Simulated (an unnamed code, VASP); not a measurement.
This is a calculation of AlCu3 for VASP 6.6.1.

File INCAR:

```
ALGO = Normal
EDIFF = 1E-6
ENCUT = 520
GGA = PS
ISIF = 2
ISMEAR = -1
LASPH = T
LCHARG = T
LELF = T
LREAL = F
LVHAR = T
LWAVE = F
NBANDS = 26
NELM = 80
PREC = Accurate
SIGMA = 0.05
```

The input KPOINTS:

```
k-points
0
Gamma
  7 7 7
```

The input POSCAR:

```
AlCu3
1.0
    3.5882169050      0.0000000000      0.0000000000
    0.0000000000      3.5882169050      0.0000000000
    0.0000000000      0.0000000000      3.5882169050
Cu Al
3 1
Direct
    0.0000000000      0.5000000000      0.5000000000
    0.5000000000      0.0000000000      0.5000000000
    0.5000000000      0.5000000000      0.0000000000
    0.0000000000      0.0000000000      0.0000000000
```

Potentials or basis: VASP PAW PBE potentials, release 64 (Cu, Al).

Run with:

```bash
$ cat potpaw_PBE.64/Cu/POTCAR potpaw_PBE.64/Al/POTCAR > POTCAR
$ mpirun -np 1 vasp_std > vasp.out
```

Problem. Set up the same calculation for the unnamed code. Potentials there: all-electron LAPW, scalar-relativistic.

Solution. As run (the cutoff follows the program's own potentials):

input.yaml

```yaml
crystal:
  lattice:
    - [3.588216905, 0.0, 0.0]
    - [0.0, 3.588216905, 0.0]
    - [0.0, 0.0, 3.588216905]
  atoms:
    - { symbol: Cu, position: [0.0, 0.5, 0.5] }
    - { symbol: Cu, position: [0.5, 0.0, 0.5] }
    - { symbol: Cu, position: [0.5, 0.5, 0.0] }
    - { symbol: Al, position: [0.0, 0.0, 0.0] }
kpoints:
  mp_grid: { grid: [7, 7, 7] }
scf:
  occupations: { method: fermi_dirac, width: 0.05 }
hamiltonian:
  xc: pbesol
  pseudopotentials: { kind: all_electron, lapw: { basis_error: 0.001 } }
output:
  forces: true
  stress: true
  eigenvalues: true
```

Potentials or basis: all-electron LAPW, scalar-relativistic.

Launch:

```sh
$ dft run input.yaml --threads 2 --pin off --max-ram 8192MiB --backend cpu --events-out ev --progress --plain --runs-dir out
```

Both were run:

|  | VASP | unnamed code | unnamed code less VASP |
| --- | --- | --- | --- |
| gap on the k mesh at the Fermi level (eV) | none | none | - |
| pressure (GPa) | 6.3 | 5.9 | -0.41 |

VASP's potentials were made for PBE, not for PBEsol. A gap of «none» marks a metal or a gap that the smearing closes. The unnamed code ran all-electron here, and VASP with PAW potentials.

How long it took:

- unnamed code: 8.3 s of wall time on 2 threads of an Arm Neoverse V2, started by `dft run input.yaml --threads 2 --pin off --max-ram 8192MiB --backend cpu --events-out ev --progress --plain --runs-dir out`.

Each time is that of a single run on a host shared with other jobs, which can slow it. A time includes anything else that the run computed. The unnamed code was a development build.
